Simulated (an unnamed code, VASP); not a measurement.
# Si3N4: VASP beside the unnamed code

```
Si N
1.0
     7.76500    0.00000    0.00000
    -3.88250    6.72469    0.00000
     0.00000    0.00000    5.62750
Si N
12 16
Direct
  0.51060 0.08150 0.19040
  0.91850 0.42910 0.19040
  0.57090 0.48940 0.19040
  0.08150 0.51060 0.69040
  0.42910 0.91850 0.69040
  0.48940 0.57090 0.69040
  0.16580 0.25200 0.98320
  0.74800 0.91380 0.98320
  0.08620 0.83420 0.98320
  0.25200 0.16580 0.48320
  0.91380 0.74800 0.48320
  0.83420 0.08620 0.48320
  0.00000 0.00000 0.97100
  0.00000 0.00000 0.47100
  0.33333 0.66667 0.63400
  0.66667 0.33333 0.13400
  0.34880 0.96170 0.97800
  0.03830 0.38710 0.97800
  0.61290 0.65120 0.97800
  0.96170 0.34880 0.47800
  0.38710 0.03830 0.47800
  0.65120 0.61290 0.47800
  0.30920 0.35460 0.23000
  0.64540 0.95460 0.23000
  0.04540 0.69080 0.23000
  0.35460 0.30920 0.73000
  0.95460 0.64540 0.73000
  0.69080 0.04540 0.73000
```

Alike in both runs: task relaxation of cell and atoms; functional PBEsol; k mesh 3 × 3 × 4; occupations gaussian, width 0.1 eV; no spin polarisation.

|  | VASP | unnamed code |
| --- | --- | --- |
| version | VASP 6.6.1 | unnamed code |
| potentials or method | VASP PAW PBE potentials, release 64 (Si, N), cutoff 600 eV | scalar-relativistic, plane waves, PAW |
| valence electrons in the cell | 128 | 128 |

|  | VASP | unnamed code | unnamed code less VASP |
| --- | --- | --- | --- |
| gap on the k mesh at the Fermi level, each at its own relaxed structure (eV) | 4.55 | 4.56 | +0.005 |
| relaxed volume (Å³/atom) | 10.53 | 10.52 | -0.008 |
| relaxed length of the cell vector where the two differ most in proportion (Å) | 5.636 | 5.635 | -0.0017 |

VASP's potentials were made for PBE, not for PBEsol.

Run times:

- unnamed code: 32 s of wall time on 8 threads of an Intel Xeon Platinum 8488C (Sapphire Rapids), started by `dft run input.yaml --threads 8 --pin off --max-ram 22528MiB --backend cpu --events-out ev --progress --plain --runs-dir out`.

Each run was timed once on a host shared with other jobs, which can slow it. The unnamed code's time covers its whole relaxation, of 6 steps. The unnamed code was a development build. These times show the scale of the cost.
